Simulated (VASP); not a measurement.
# Be2S (P6/mmm) in VASP: a series of runs, part 2 of 2

VASP 6.6.1. The steps go on from the part before.

## Step 3: Single point, PBE

This run uses another cell than the first one, of 31.54 Å³/atom.

INCAR reads:

```
SYSTEM = Be2S
  PREC = Accurate
  ENCUT = 600
  EDIFF = 1E-6
  ISMEAR = 0
  SIGMA = 0.2
  LREAL = .FALSE.
  LASPH = .TRUE.
  NELM = 120
  ALGO = Normal
  ISIF = 2
  LWAVE = .FALSE.
  LCHARG = .TRUE.
  GGA = PE
  LELF = .TRUE.
  LVHAR = .TRUE.
  NBANDS = 12
  GGA_COMPAT = .FALSE.
```

KPOINTS reads:

```
Automatic mesh
0
G
  7 7 5
  0 0 0
```

POSCAR reads:

```
Be2S
1.0
    4.3563506367     -0.0000000037      0.0000000000
   -2.1781753151      3.7727103210      0.0000000000
    0.0000000000      0.0000000000      5.7572661635
Be S
2 1
Direct
    0.0000000000      0.0000000000      0.6965871280
    0.0000000000      0.0000000000      0.0513068528
    0.0000000000      0.0000000000      0.3739446792
```

Potentials or basis: VASP PAW PBE potentials, release 64 (Be, S).

The run is started by

```
cat potpaw_PBE.64/Be/POTCAR potpaw_PBE.64/S/POTCAR > POTCAR
mpirun -np 1 vasp_std > vasp.out
```

OUTCAR:

```text
SYSTEM = Be2S
   PREC = Accurate
   ENCUT = 600
   EDIFF = 1E-6
   ISMEAR = 0
   LREAL = .FALSE.
   LASPH = .TRUE.
   NELM = 120
   ISIF = 2
   GGA = PE

 ion  position               nearest neighbor table
   1  0.000  0.000  0.697-   3 1.86   2 2.04
   2  0.000  0.000  0.051-   3 1.86   1 2.04
   3  0.000  0.000  0.374-   2 1.86   1 1.86

  LATTYP: Found a hexagonal cell.
 ALAT       =     4.3563506367
 C/A-ratio  =     1.3215800664

  Lattice vectors:

 A1 = (   4.3563506367,  -0.0000000037,   0.0000000000)
 A2 = (  -2.1781753151,   3.7727103210,   0.0000000000)
 A3 = (   0.0000000000,   0.0000000000,   5.7572661635)

Analysis of symmetry for initial positions (statically):
=====================================================================
 Subroutine PRICEL returns:
 Original cell was already a primitive cell.

 Routine SETGRP: Setting up the symmetry group for a
 hexagonal supercell.

 Subroutine GETGRP returns: Found 24 space group operations
 (whereof 12 operations were pure point group operations)
 out of a pool of 24 trial point group operations.

The static configuration has the point symmetry C_6v.
 The point group associated with its full space group is D_6h.

Analysis of symmetry for dynamics (positions and initial velocities):
=====================================================================
 Subroutine PRICEL returns:
 Original cell was already a primitive cell.

 Routine SETGRP: Setting up the symmetry group for a
 hexagonal supercell.

 Subroutine GETGRP returns: Found 24 space group operations
 (whereof 12 operations were pure point group operations)
 out of a pool of 24 trial point group operations.

The dynamic configuration has the point symmetry C_6v.
 The point group associated with its full space group is D_6h.

 Subroutine INISYM returns: Found 24 space group operations
 (whereof 12 operations are pure point group operations),
 and found     1 'primitive' translations

----------------------------------------------------------------------------------------

                                     Primitive cell

  volume of cell :      94.6221

  direct lattice vectors                    reciprocal lattice vectors
     4.356350637 -0.000000004  0.000000000     0.229549934  0.132530716  0.000000000
    -2.178175315  3.772710321  0.000000000     0.000000000  0.265061432  0.000000000
     0.000000000  0.000000000  5.757266163     0.000000000  0.000000000  0.173693550

  length of vectors
     4.356350637  4.356350637  5.757266163     0.265061432  0.265061432  0.173693550

  position of ions in fractional coordinates (direct lattice)
     0.000000000  0.000000000  0.696587128
     0.000000000  0.000000000  0.051306853
     0.000000000  0.000000000  0.373944679

  ion indices of the primitive-cell ions
   primitive index   ion index
                 1           1
                 2           2
                 3           3

----------------------------------------------------------------------------------------

 KPOINTS: Automatic mesh

Automatic generation of k-mesh.
[... 28 lines left out ...]
  0.285714  0.142857  0.000000     12.000000
[... 16 lines left out ...]
  0.428571  0.142857  0.400000     12.000000
  0.285714  0.285714  0.400000     12.000000
   k-points           NKPTS =     24   k-points in BZ     NKDIM =     24   number of bands    NBANDS=     12
   number of dos      NEDOS =    301   number of ions     NIONS =      3
   total plane-waves  NPLWV =  62208
   dimension x,y,z NGX =    36 NGY =   36 NGZ =   48
   dimension x,y,z NGXF=    72 NGYF=   72 NGZF=   96
   ions per type =               2   1
   NGX,Y,Z   is equivalent  to a cutoff of  13.74, 13.74, 13.86 a.u.
   NGXF,Y,Z  is equivalent  to a cutoff of  27.48, 27.48, 27.72 a.u.
 SYSTEM =  Be2S
   PREC   = accura    normal or accurate (medium, high low for compatibility)
   ISTART =      0    job   : 0-new  1-cont  2-samecut
   ICHARG =      2    charge: 1-file 2-atom 10-const
   ISPIN  =      1    spin polarized calculation?
   LNONCOLLINEAR =      F non collinear calculations
   LSORBIT =      F    spin-orbit coupling
   LASPH  =      T    aspherical Exc in radial PAW
   ENCUT  =  600.0 eV  44.10 Ry    6.64 a.u.   8.70  8.70 11.50*2*pi/ulx,y,z
   NELM   =    120;   NELMIN=  2; NELMDL= -5     # of ELM steps
   EDIFF  = 0.1E-05   stopping-criterion for ELM
   LREAL  =      F    real-space projection
   EDIFFG = 0.1E-04   stopping-criterion for IOM
   NSW    =      0    number of steps for IOM
   IBRION =     -1    ionic relax: 0-MD 1-quasi-New 2-CG
   NFREE  =      0    steps in history (QN), initial steepest desc. (CG)
   ISIF   =      2    stress and relaxation
   ISYM   =      2    0-nonsym 1-usesym 2-fastsym
   POTIM  = 0.5000    time-step for ionic-motion
   TEBEG  =    0.0;   TEEND  =   0.0 temperature during run
   PSTRESS=    0.0 pullay stress
   NELECT =      10.0000    total number of electrons
   NUPDOWN=      -1.0000    fix difference up-down
   EMIN   =  10.00;   EMAX   =-10.00  energy-range for DOS
   EFERMI =   0.00;   METHOD = LEGACY
   ISMEAR =     0;   SIGMA  =   0.20  broadening in eV -4-tet -1-fermi 0-gaus
   EFERMI_NEDOS =   21; number of points for ismear=-14 and -15
   IALGO  =     38    algorithm
   IMIX   =      4    mixing-type and parameters
     AMIX     =   0.40;   BMIX     =  1.00
     AMIX_MAG =   1.60;   BMIX_MAG =  1.00
  volume/ion in A,a.u.               =      31.54       212.85
  Fermi-wavevector in a.u.,A,eV,Ry     =   0.774005  1.462658  8.151037  0.599084
  Thomas-Fermi vector in A             =   1.875970
   LORBIT       =      0    0 simple, 1 ext, 2 COOP (PROOUT), +10 PAW based schemes
   GGA     = PE    functional components
   LHFCALC =     F    Hartree Fock is set to
   AEXX    =    0.0000 exact exchange contribution
   IVDW    =     0    specifies the selected vdW correction
   LEPSILON=     F    determine dielectric tensor
   LRPA    =     F    only Hartree local field effects (RPA)
 non-spin polarized calculation
 Gauss-broadening in eV      SIGMA  =   0.20
  energy-cutoff  :      600.00
  volume of cell :       94.62
 maximum number of plane-waves:      3183
 NGX is ok and might be reduce to    36

 number of electron      10.0000000 magnetization

 Free energy of the ion-electron system (eV)
  ---------------------------------------------------
  ext. energy  EPLUGINS =         0.00000000
  ---------------------------------------------------
  free energy    TOTEN  =       -10.11679340 eV

  energy without entropy =      -10.11679340  energy(sigma->0) =      -10.11679340

 E-fermi :  -1.2636     XC(G=0):  -6.1821

 val. band max:       -2.1232369326   @ k =   0.0000   0.0000   0.4000
 cond. band min:      -0.0132111659   @ k =   0.4286   0.1429   0.4000
 fundamental gap:      2.1100257666
 Fermi energy:        -1.2635813637

 k-point     1 :       0.0000    0.0000    0.0000
  band No.  band energies     occupation
      1     -13.2588      2.00000
      2      -5.8503      2.00000
      3      -3.4876      2.00000
      4      -2.2253      2.00000
      5      -2.2253      2.00000
      6       3.9798      0.00000
      7       3.9798      0.00000
      8       4.1572      0.00000
      9       4.5680      0.00000
     10       4.5680      0.00000
     11       4.8183      0.00000
     12       5.4795      0.00000
[... 331 lines left out ...]
 k-point    24 :       0.2857    0.2857    0.4000
  band No.  band energies     occupation
      1     -13.1157      2.00000
      2      -5.7745      2.00000
      3      -3.0383      2.00000
      4      -2.7490      2.00000
      5      -2.1484      2.00000
      6       0.2762      0.00000
      7       0.8337      0.00000
      8       4.2747      0.00000
      9       5.6093      0.00000
     10       5.8642      0.00000
     11       7.7596      0.00000
     12       7.8820      0.00000

------------------------ aborting loop because EDIFF is reached ----------------------------------------

  FORCE on cell =-STRESS in cart. coord.  units (eV):
  Direction    XX          YY          ZZ          XY          YZ          ZX
  --------------------------------------------------------------------------------------
  -------------------------------------------------------------------------------------
  Total        0.2379657      0.2379657      0.1129657      0.0000000      0.0000000      0.0000000
  in kB        4.0293256      4.0293256      1.9127780      0.0000000      0.0000000      0.0000000
  external PRESSURE =       3.3238097 kB  Pullay stress =       0.0000000 kB

 VOLUME and BASIS-vectors are now :
 -----------------------------------------------------------------------------
  energy-cutoff  :      600.00
  volume of cell :       94.62
      direct lattice vectors                 reciprocal lattice vectors
     4.356350637 -0.000000004  0.000000000     0.229549934  0.132530716  0.000000000
    -2.178175315  3.772710321  0.000000000     0.000000000  0.265061432  0.000000000
     0.000000000  0.000000000  5.757266163     0.000000000  0.000000000  0.173693550

 POSITION                                       TOTAL-FORCE (eV/Angst)
 -----------------------------------------------------------------------------------
      0.00000      0.00000      4.01044         0.000000      0.000000     -0.035829
      0.00000      0.00000      0.29539        -0.000000     -0.000000      0.035829
      0.00000      0.00000      2.15290         0.000000     -0.000000     -0.000000
 -----------------------------------------------------------------------------------
    total drift:                                0.000000      0.000000      0.001811

  FREE ENERGIE OF THE ION-ELECTRON SYSTEM (eV)
  ---------------------------------------------------
  free  energy   TOTEN  =       -10.1167933999 eV

  energy  without entropy=      -10.1167933998  energy(sigma->0) =      -10.11679340
```

stdout:

```text
POSCAR found type information on POSCAR BeS
 POSCAR found :  2 types and       3 ions
 scaLAPACK will be used
 LDA part: xc-table for (Slater+PW92), standard interpolation
 POSCAR, INCAR and KPOINTS ok, starting setup
 FFT: planning ... GRIDC
 FFT: planning ... GRID_SOFT
 FFT: planning ... GRID
 WAVECAR not read
 entering main loop
```

It took 18 s on 1 thread of Intel Xeon 8481C, shared host; peak memory 0.24 GiB.

What came out:

```
Free energy            : -10.1168 eV
Pressure               : 0.3 GPa
Largest force          : 0.036 eV/Å
Band gap on the k mesh : 2.11 eV (least direct gap 2.17 eV)
```

Forces in eV/Å, atoms in the order of the input:
```
Be   0.000  0.000 -0.036
Be   0.000  0.000  0.036
S    0.000  0.000  0.000
```

Caveat: this functional lacks dispersion, which binds layers or chains, so the pressure and a relaxed spacing across them are unreliable.
